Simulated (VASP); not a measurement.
AgI:

```
I Ag
1.0
     0.00000    3.29998    3.29998
     3.29998    0.00000    3.29998
     3.29998    3.29998    0.00000
I Ag
1 1
Direct
  0.75000 0.75000 0.75000
  0.00000 0.00000 0.00000
```

Base run:

```yaml
Program: VASP 6.6.1
Functional: LDA
Potentials_or_basis: VASP PAW LDA potentials, release 64 (I, Ag)
Cutoff: 500 eV
k_mesh: 7 × 7 × 7
Occupations: fermi-dirac, width 0.05 eV
Spin: no spin polarisation
```

Its results: band gap on the k mesh 1.09 eV, direct; pressure -3.5 GPa.

Question: The run is repeated on the same cell with these changes: functional from LDA to PBE; potentials or basis from VASP PAW LDA potentials, release 64 (I, Ag) to VASP PAW PBE potentials, release 64 (I, Ag). What comes out?

Answer: Band gap on the k mesh 1.34 eV, direct; pressure 0.3 GPa.

Caveats: spin-orbit coupling is left out, which moves the levels of the heavy elements.

Wall times with 2 atoms in the input: LDA single point, 21 s on one MPI rank of Intel Xeon Platinum 8375C (Ice Lake); PBE single point, 39 s on one MPI rank of Intel Xeon 8259CL. This isn't a like-for-like benchmark. The hosts were shared with other jobs, which can slow a run.
